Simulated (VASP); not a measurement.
A run of VASP 6.6.1:

INCAR

```
  PREC = Accurate
  ENCUT = 400
  EDIFF = 1E-6
  ISMEAR = -5
  SIGMA = 0.1
  LREAL = False
  LASPH = True
  NELM = 120
  ALGO = Normal
  ISIF = 2
  LWAVE = False
  LCHARG = True
  LDIPOL = True
  IDIPOL = 3
  DIPOL = 0.5 0.5 0.373
  GGA = PE
  IVDW = 12
  LELF = True
  LVHAR = True
  LVACPOTAV = True
  NBANDS = 16
  GGA_COMPAT = False
  NELMDL = -8
```

The input KPOINTS:

```
Automatic mesh
0
Gamma
  9 9 1
```

File POSCAR:

```
Si
1.0
    3.8475254764      0.0000000000      0.0000000000
   -1.9237627382      3.3320548043      0.0000000000
    0.0000000000      0.0000000000     18.4415958250
Si
4
Direct
    0.3333333333      0.6666666667      0.2695427207
    0.6666666667      0.3333333333      0.2440135899
    0.6666666667      0.6666666667      0.5011277718
    0.3333333333      1.0000000000      0.4755986410
```

Potentials or basis: VASP PAW PBE potentials, release 64 (Si).

Run with:

```sh
$ cat potpaw_PBE.64/Si/POTCAR > POTCAR
$ mpirun -np 1 vasp_std > vasp.out
```

Hardware: 1 thread of Intel Xeon 8481C, with other jobs on the host.

**Question.** How long does it take, and how much memory?

**Answer.** Run time: 120 s on 1 thread of Intel Xeon 8481C (shared host), peak memory 0.3 GiB. Counts: scf iterations 26, k points 25.
